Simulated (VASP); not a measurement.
# WSe2 in VASP: single point with PBEsol+D4

Aim: the single point of WSe2 with PBEsol+D4.

All numbers are computed with VASP 6.6.1; they aren't measurements. Logs are shortened: lines on timing, memory, paths and dates and some standing lists are left out, and cuts for length are marked.

### Step 1. The cell of the first run

The cell holds a slab with vacuum, 3 atoms: a = 3.250 Å, b = 3.250 Å, c = 27.897 Å, α = 90.00°, β = 90.00°, γ = 120.00°.

### Step 2. Single point, PBEsol+D4

Contents of INCAR:

```
ALGO = Normal
DIPOL = 0.5 0.5 0.650
EDIFF = 1E-6
ENCUT = 400
GGA = PS
GGA_COMPAT = F
IDIPOL = 3
ISIF = 2
ISMEAR = 0
IVDW = 13
LASPH = T
LCHARG = T
LDIPOL = T
LELF = T
LREAL = F
LVACPOTAV = T
LVHAR = T
LWAVE = F
NBANDS = 20
NELM = 120
NELMDL = -8
PREC = Accurate
SIGMA = 0.04
```

Contents of KPOINTS:

```
k-points
0
Gamma
  18 18 1
```

Contents of POSCAR:

```
WSe2
1.0
    3.2499138488      0.0000000000      0.0000000000
   -1.6249569244      2.8145079532      0.0000000000
    0.0000000000      0.0000000000     27.8969137865
Se W
2 1
Direct
    0.6666666667      0.3333333333      0.5877634839
    0.6666666667      0.3333333333      0.7109010265
    0.3333333333      0.6666666667      0.6508316458
```

Potentials or basis: VASP PAW PBE potentials, release 64 (Se, W_sv).

Launch:

```sh
$ cat potpaw_PBE.64/Se/POTCAR potpaw_PBE.64/W_sv/POTCAR > POTCAR
$ mpirun -np 1 vasp_std > vasp.out
```

OUTCAR:

```text
EDIFF = 1E-6
   ENCUT = 400
   GGA = PS
   ISIF = 2
   ISMEAR = 0
   IVDW = 13
   LASPH = T
   LREAL = F
   NELM = 120
   NELMDL = -8
   PREC = Accurate

 ion  position               nearest neighbor table
   1  0.667  0.333  0.588-   3 2.57   3 2.57   3 2.57
   2  0.667  0.333  0.711-   3 2.52   3 2.52   3 2.52
   3  0.333  0.667  0.651-   2 2.52   2 2.52   2 2.52   1 2.57   1 2.57   1 2.57

  LATTYP: Found a hexagonal cell.
 ALAT       =     3.2499138488
 C/A-ratio  =     8.5838933228

  Lattice vectors:

 A1 = (   3.2499138488,   0.0000000000,   0.0000000000)
 A2 = (  -1.6249569244,   2.8145079532,   0.0000000000)
 A3 = (   0.0000000000,   0.0000000000,  27.8969137865)

Analysis of symmetry for initial positions (statically):
=====================================================================
 Subroutine PRICEL returns:
 Original cell was already a primitive cell.

 Routine SETGRP: Setting up the symmetry group for a
 hexagonal supercell.

 Subroutine GETGRP returns: Found  6 space group operations
 (whereof  6 operations were pure point group operations)
 out of a pool of 24 trial point group operations.

The static configuration has the point symmetry C_3v.

Analysis of symmetry for dynamics (positions and initial velocities):
=====================================================================
 Subroutine PRICEL returns:
 Original cell was already a primitive cell.

 Routine SETGRP: Setting up the symmetry group for a
 hexagonal supercell.

 Subroutine GETGRP returns: Found  6 space group operations
 (whereof  6 operations were pure point group operations)
 out of a pool of 24 trial point group operations.

The dynamic configuration has the point symmetry C_3v.

 Subroutine INISYM returns: Found  6 space group operations
 (whereof  6 operations are pure point group operations),
 and found     1 'primitive' translations

----------------------------------------------------------------------------------------

                                     Primitive cell

  volume of cell :     255.1705

  direct lattice vectors                    reciprocal lattice vectors
     3.249913849  0.000000000  0.000000000     0.307700464  0.177650946  0.000000000
    -1.624956924  2.814507953  0.000000000     0.000000000  0.355301892  0.000000000
     0.000000000  0.000000000 27.896913787     0.000000000  0.000000000  0.035846259

  length of vectors
     3.249913849  3.249913849 27.896913787     0.355301892  0.355301892  0.035846259

  position of ions in fractional coordinates (direct lattice)
     0.666666667  0.333333333  0.587763484
     0.666666667  0.333333333  0.710901026
     0.333333333  0.666666667  0.650831646

  ion indices of the primitive-cell ions
   primitive index   ion index
                 1           1
                 2           2
                 3           3

----------------------------------------------------------------------------------------

 KPOINTS: k-points

Automatic generation of k-mesh.
 Grid dimensions read from file:
 generate k-points for:   18   18    1

 Generating k-lattice:

  Cartesian coordinates                     Fractional coordinates (reciprocal lattice)
     0.017094470  0.009869497  0.000000000     0.055555556  0.000000000  0.000000000
     0.000000000  0.019738994  0.000000000     0.000000000  0.055555556  0.000000000
     0.000000000  0.000000000  0.035846259     0.000000000  0.000000000  1.000000000

  Length of vectors
     0.019738994  0.019738994  0.035846259

  Shift w.r.t. Gamma in fractional coordinates (k-lattice)
     0.000000000  0.000000000  0.000000000

 Subroutine IBZKPT returns following result:
 ===========================================

 Found     37 irreducible k-points:

 Following reciprocal coordinates:
            Coordinates               Weight
  0.000000  0.000000  0.000000      1.000000
  0.055556  0.000000  0.000000      6.000000
  0.111111  0.000000  0.000000      6.000000
  0.166667 -0.000000  0.000000      6.000000
  0.222222  0.000000  0.000000      6.000000
  0.277778  0.000000  0.000000      6.000000
[... 16 lines left out ...]
  0.333333  0.111111  0.000000     12.000000
  0.388889  0.111111  0.000000     12.000000
 [... further k-points ...]
   k-points           NKPTS =     37   k-points in BZ     NKDIM =     37   number of bands    NBANDS=     20
   number of dos      NEDOS =    301   number of ions     NIONS =      3
   total plane-waves  NPLWV = 110592
   dimension x,y,z NGX =    24 NGY =   24 NGZ =  192
   dimension x,y,z NGXF=    48 NGYF=   48 NGZF=  384
   ions per type =               2   1
   NGX,Y,Z   is equivalent  to a cutoff of  12.28, 12.28, 11.44 a.u.
   NGXF,Y,Z  is equivalent  to a cutoff of  24.55, 24.55, 22.88 a.u.
 SYSTEM =  unknown system
   PREC   = accura    normal or accurate (medium, high low for compatibility)
   ISTART =      0    job   : 0-new  1-cont  2-samecut
   ICHARG =      2    charge: 1-file 2-atom 10-const
   ISPIN  =      1    spin polarized calculation?
   LNONCOLLINEAR =      F non collinear calculations
   LSORBIT =      F    spin-orbit coupling
   LASPH  =      T    aspherical Exc in radial PAW
   ENCUT  =  400.0 eV  29.40 Ry    5.42 a.u.   5.30  5.30 45.49*2*pi/ulx,y,z
   NELM   =    120;   NELMIN=  2; NELMDL= -8     # of ELM steps
   EDIFF  = 0.1E-05   stopping-criterion for ELM
   LREAL  =      F    real-space projection
   EDIFFG = 0.1E-04   stopping-criterion for IOM
   NSW    =      0    number of steps for IOM
   IBRION =     -1    ionic relax: 0-MD 1-quasi-New 2-CG
   NFREE  =      0    steps in history (QN), initial steepest desc. (CG)
   ISIF   =      2    stress and relaxation
   ISYM   =      2    0-nonsym 1-usesym 2-fastsym
   POTIM  = 0.5000    time-step for ionic-motion
   TEBEG  =    0.0;   TEEND  =   0.0 temperature during run
   PSTRESS=    0.0 pullay stress
   NELECT =      26.0000    total number of electrons
   NUPDOWN=      -1.0000    fix difference up-down
   EMIN   =  10.00;   EMAX   =-10.00  energy-range for DOS
   EFERMI =   0.00;   METHOD = LEGACY
   ISMEAR =     0;   SIGMA  =   0.04  broadening in eV -4-tet -1-fermi 0-gaus
   EFERMI_NEDOS =   21; number of points for ismear=-14 and -15
   IALGO  =     38    algorithm
   IMIX   =      4    mixing-type and parameters
     AMIX     =   0.40;   BMIX     =  1.00
     AMIX_MAG =   1.60;   BMIX_MAG =  1.00
  volume/ion in A,a.u.               =      85.06       573.99
  Fermi-wavevector in a.u.,A,eV,Ry     =   0.764638  1.444956  7.954932  0.584671
  Thomas-Fermi vector in A             =   1.864583
   LORBIT       =      0    0 simple, 1 ext, 2 COOP (PROOUT), +10 PAW based schemes
   GGA     = PS    functional components
   LHFCALC =     F    Hartree Fock is set to
   AEXX    =    0.0000 exact exchange contribution
   IVDW    =    13    specifies the selected vdW correction
   LEPSILON=     F    determine dielectric tensor
   LRPA    =     F    only Hartree local field effects (RPA)
 non-spin polarized calculation
 Gauss-broadening in eV      SIGMA  =   0.04
  energy-cutoff  :      400.00
  volume of cell :      255.17
 maximum number of plane-waves:      4675
 NGX is ok and might be reduce to    24
   NGX = 11   NGY = 11   NGZ = 91

 dipolmoment           0.000000      0.000000     -0.000706 electrons x Angstroem

 number of electron      26.0000005 magnetization

 dipolmoment           0.000000      0.000000      0.003137 electrons x Angstroem

 Free energy of the ion-electron system (eV)
  ---------------------------------------------------
  ext. energy  EPLUGINS =         0.00000000
  ---------------------------------------------------
  free energy    TOTEN  =       -23.18618084 eV

  energy without entropy =      -23.18618084  energy(sigma->0) =      -23.18618084

 E-fermi :  -2.0888     XC(G=0):  -2.9536

 val. band max:       -2.4700830440   @ k =   0.3333   0.3333   0.0000
 cond. band min:      -0.9585879237   @ k =   0.1667   0.1667   0.0000
 fundamental gap:      1.5114951203
 Fermi energy:        -2.0888212161

 k-point     1 :       0.0000    0.0000    0.0000
  band No.  band energies     occupation
      1     -76.4411      2.00000
      2     -40.7067      2.00000
      3     -40.5249      2.00000
      4     -40.5249      2.00000
      5     -17.3261      2.00000
      6     -16.1441      2.00000
[... 12 lines left out ...]
     19       2.2929      0.00000
     20       2.6335      0.00000

 k-point     2 :       0.0556    0.0000    0.0000
  band No.  band energies     occupation
      1     -76.4407      2.00000
      2     -40.7052      2.00000
      3     -40.5330      2.00000
      4     -40.5268      2.00000
      5     -17.2773      2.00000
      6     -16.1175      2.00000
[... 12 lines left out ...]
     19       2.3597      0.00000
     20       2.7125      0.00000

 k-point     3 :       0.1111    0.0000    0.0000
  band No.  band energies     occupation
      1     -76.4397      2.00000
      2     -40.7009      2.00000
      3     -40.5560      2.00000
      4     -40.5322      2.00000
      5     -17.1335      2.00000
      6     -16.0390      2.00000
[... 12 lines left out ...]
     19       2.5484      0.00000
     20       2.9143      0.00000

 k-point     4 :       0.1667   -0.0000    0.0000
  band No.  band energies     occupation
      1     -76.4380      2.00000
      2     -40.6943      2.00000
      3     -40.5911      2.00000
      4     -40.5405      2.00000
      5     -16.9029      2.00000
      6     -15.9133      2.00000
[... 429 lines left out ...]
 k-point    23 :       0.3333    0.1111    0.0000
  band No.  band energies     occupation
      1     -76.4298      2.00000
      2     -40.7498      2.00000
      3     -40.6608      2.00000
      4     -40.5970      2.00000
      5     -15.4610      2.00000
      6     -15.1290      2.00000
[... 12 lines left out ...]
     19       4.5249      0.00000
     20       4.8645      0.00000

 k-point    24 :       0.3889    0.1111    0.0000
  band No.  band energies     occupation
      1     -76.4288      2.00000
      2     -40.7689      2.00000
      3     -40.6567      2.00000
      4     -40.6038      2.00000
      5     -15.2375      2.00000
      6     -14.9981      2.00000
[... 12 lines left out ...]
     19       4.8845      0.00000
     20       5.2538      0.00000

 [... further k-points ...]

------------------------ aborting loop because EDIFF is reached ----------------------------------------

  DFT-D4 for vdW energy calculation

  Edisp (eV):   -0.57955

  FORCE on cell =-STRESS in cart. coord.  units (eV):
  Direction    XX          YY          ZZ          XY          YZ          ZX
  --------------------------------------------------------------------------------------
  -------------------------------------------------------------------------------------
  Total      -0.67346    -0.67346    -2.10339     0.00000     0.00000     0.00000
  in kB      -4.22857    -4.22857   -13.20684     0.00000     0.00000     0.00000
  external pressure =       -7.22 kB  Pullay stress =        0.00 kB

 VOLUME and BASIS-vectors are now :
 -----------------------------------------------------------------------------
  energy-cutoff  :      400.00
  volume of cell :      255.17
      direct lattice vectors                 reciprocal lattice vectors
     3.249913849  0.000000000  0.000000000     0.307700464  0.177650946  0.000000000
    -1.624956924  2.814507953  0.000000000     0.000000000  0.355301892  0.000000000
     0.000000000  0.000000000 27.896913787     0.000000000  0.000000000  0.035846259

 POSITION                                       TOTAL-FORCE (eV/Angst)
 -----------------------------------------------------------------------------------
      1.62496      0.93817     16.39679        -0.000000      0.000000      1.170437
      1.62496      0.93817     19.83194        -0.000000     -0.000000     -0.014842
     -0.00000      1.87634     18.15619         0.000000      0.000000     -1.155595
 -----------------------------------------------------------------------------------
    total drift:                                0.000000     -0.000000      0.000358

  FREE ENERGIE OF THE ION-ELECTRON SYSTEM (eV)
  ---------------------------------------------------
  free  energy   TOTEN  =       -23.7657356189 eV

  energy  without entropy=      -23.7657356189  energy(sigma->0) =      -23.76573562

 vacuum level on the upper side and lower side of the slab         2.632         2.570
```

Wall time 8.1 min (1 thread of Intel Xeon 8481C, shared host); peak memory 0.39 GiB.

What came out:

```yaml
Free_energy: -23.7657 eV
Largest_force: 1.170 eV/Å
Band_gap_on_the_k_mesh: 1.51 eV (least direct gap 1.86 eV)
Dispersion_energy_per_atom: -0.193 eV
```

Forces on the atoms (eV/Å):
```
Se   0.000  0.000  1.170
Se   0.000  0.000 -0.015
W    0.000  0.000 -1.156
```

Caveat: the PAW data sets were made with another functional, which shifts forces and pressure a little; spin-orbit coupling is left out, which moves the levels of the heavy elements.
